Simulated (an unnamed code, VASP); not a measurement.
# Cu: VASP beside the unnamed code

```
CELL_PARAMETERS angstrom
11.57025 0.00000 0.00000
0.00000 2.23821 0.00000
-4.59562 0.00000 21.74339
ATOMIC_POSITIONS crystal
Cu 0.50000 0.50000 0.50000
```

Alike in both runs: task relaxation of cell and atoms; functional LDA; k mesh 3 × 13 × 2; no spin polarisation.

|  | VASP | unnamed code |
| --- | --- | --- |
| version | VASP 6.6.1 | unnamed code |
| potentials or method | VASP PAW LDA potentials, release 64 (Cu), cutoff 600 eV | plane waves, PAW |
| occupations | methfessel-paxton of order 1, width 0.1 eV | methfessel-paxton of order 1 |
| valence electrons in the cell | 11 | 19 |

|  | VASP | unnamed code | unnamed code less VASP |
| --- | --- | --- | --- |
| gap on the k mesh at the Fermi level, each at its own relaxed structure (eV) | none | none | - |
| relaxed volume (Å³/atom) | 557.16 | 555.53 | -1.631 |
| relaxed length of the cell vector where the two differ most in proportion (Å) | 2.215 | 2.208 | -0.0070 |

LDA's correlation is that of Perdew and Zunger in VASP and of Perdew and Wang (1992) in the unnamed code. A gap of «none» marks a metal or a gap that the smearing closes. VASP's potentials hold 11 valence electrons a cell and the unnamed code's 19, so a difference there can come from the potentials and not from the codes. The unnamed code's warnings: xc potential rough in thin density.
